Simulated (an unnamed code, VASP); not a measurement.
**Sn3Se: VASP beside the unnamed code**

Contents of POSCAR:

```
Sn3Se
1.0
    0.0000000000      3.7150206633      3.7150206633
    3.7057562726      0.0092643907      3.7057562726
    3.7057562726      3.7057562726      0.0092643907
Sn Se
3 1
Direct
    0.2500000000      0.2500000000      0.2500000000
    0.7500000000      0.7500000000      0.7500000000
    0.5000000000      0.5000000000      0.5000000000
    0.0000000000      0.0000000000      0.0000000000
```

File INCAR.step1:

```
PREC = Accurate
ENCUT = 520
ISMEAR = 0
SIGMA = 0.15
LREAL = False
LASPH = True
NELM = 80
NBANDS = 32
GGA = PE
ALGO = Normal
EDIFF = 1E-4
LWAVE = True
LCHARG = False
KPAR = 4
```

File INCAR.step2:

```
PREC = Accurate
ENCUT = 520
EDIFF = 1E-6
ISMEAR = 0
SIGMA = 0.15
LREAL = False
LASPH = True
NELM = 80
ALGO = Normal
ISIF = 2
LWAVE = False
LCHARG = False
METAGGA = R2SCAN
LMIXTAU = True
NBANDS = 32
ISTART = 1
KPAR = 4
```

KPOINTS

```
regular mesh
0
Gamma
  12 12 12
```

Input for the unnamed code:

```yaml
crystal:
  lattice:
    - [0.0, 3.7150206633, 3.7150206633]
    - [3.7057562726, 0.0092643907, 3.7057562726]
    - [3.7057562726, 3.7057562726, 0.0092643907]
  atoms:
    - { symbol: Sn, position: [0.25, 0.25, 0.25] }
    - { symbol: Sn, position: [0.75, 0.75, 0.75] }
    - { symbol: Sn, position: [0.5, 0.5, 0.5] }
    - { symbol: Se, position: [0.0, 0.0, 0.0] }
basis:
  ecutwfc: 500
kpoints:
  mp_grid: { grid: [12, 12, 12] }
hamiltonian:
  xc: r2scan
scf:
  occupations: { method: gaussian, width: 0.15 }
output:
  forces: true
  stress: true
  eigenvalues: true
```

Change from the starting cell: strain +0.0050 x Voigt [0, 0, 0, 1, 0, 0], atoms carried along.

Alike in both runs: task single point; functional r2SCAN; k mesh 12 × 12 × 12; occupations gaussian, width 0.15 eV; no spin polarisation.

|  | VASP | unnamed code |
| --- | --- | --- |
| version | VASP 6.6.1 | unnamed code |
| potentials or method | VASP PAW PBE potentials, release 64 (Sn_d, Se) | scalar-relativistic, plane waves, PAW |
| plane-wave cutoff (eV) | 520 | 500 |
| valence electrons in the cell | 48 | 58 |

```csv
,VASP,unnamed code,unnamed code less VASP
gap on the k mesh at the Fermi level (eV),none,none,-
pressure (GPa),0.1,0.1,+0.01
rms of the force components (eV/Å),0.005,0.005,0.0000
```

VASP's potentials were made for PBE, not for r2SCAN. Atom by atom the forces differ by 0.000 eV/Å (rms over components). A gap of «none» marks a metal or a gap that the smearing closes. The functional is the same, so the differences come from potentials, cutoffs and numerics. VASP's potentials hold 48 valence electrons a cell and the unnamed code's 58, so a difference there can come from the potentials and not from the codes.

How long it took:

|  | VASP | unnamed code |
| --- | --- | --- |
| wall time | not given | 209 s |
| run on | 4 cores (one MPI rank each) | 1 thread |
| processor | virtual AMD Turin | Intel Xeon at 2.5 GHz (Skylake/Cascade Lake) |
| launch command | `mpirun -np 4 vasp_std > vasp.out` | `dft run input.yaml --threads 1 --pin off --max-ram 2560MiB --backend cpu --events-out ev --progress --plain --runs-dir out` |

Each time is that of a single run on a shared host, so it is rough. A run may also have computed things that aren't shown. The unnamed code was a development build. These times show the scale of the cost.
